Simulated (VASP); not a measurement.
Er: single point with PBEsol

The system is Er.

```
Er
1.0
     3.55880    0.00000    0.00000
    -1.77940    3.08201    0.00000
     0.00000    0.00000    5.58740
Er
2
Direct
  0.66667 0.33333 0.75000
  0.33333 0.66667 0.25000
```

```
Program             : VASP 6.6.1
Task                : single point
Functional          : PBEsol
Potentials or basis : VASP PAW PBE potentials, release 64 (Er)
Cutoff              : 690 eV
k mesh              : 7 × 7 × 4
Occupations         : fermi-dirac, width 0.05 eV
Spin                : no spin polarisation
```

```
Pressure               : -0.4 GPa
Band gap on the k mesh : zero (bands 22 and 23 overlap by 0.03 eV)
```

Stress tensor (GPa, compression positive):
```
-1.16  0.00  0.00
 0.00 -1.16  0.00
 0.00  0.00  1.24
```

Levels at points of the mesh, in eV from the Fermi level:
```
           k point  band 22  band 23  band 24  band 25  band 26  band 27
(0.00, 0.00, 0.00)    -0.04    -0.01     0.00     1.63     2.90     2.90
(0.00, 0.00, 0.50)    -0.03     0.00     0.00     1.96     1.96     2.80
```

Wall time 2 min on 4 MPI ranks on AMD EPYC 7R13 Processor (Zen 3), with other jobs on the host, peak memory 0.26 GiB a rank.

Caveat: the PAW data sets were made with another functional, which shifts forces and pressure a little; spin-orbit coupling is left out, which moves the levels of the heavy elements; semilocal functionals describe open f shells poorly, which spoils levels, moments and volumes. Spin polarisation is off, so any magnetic state and its effect on volume and gap are missing.
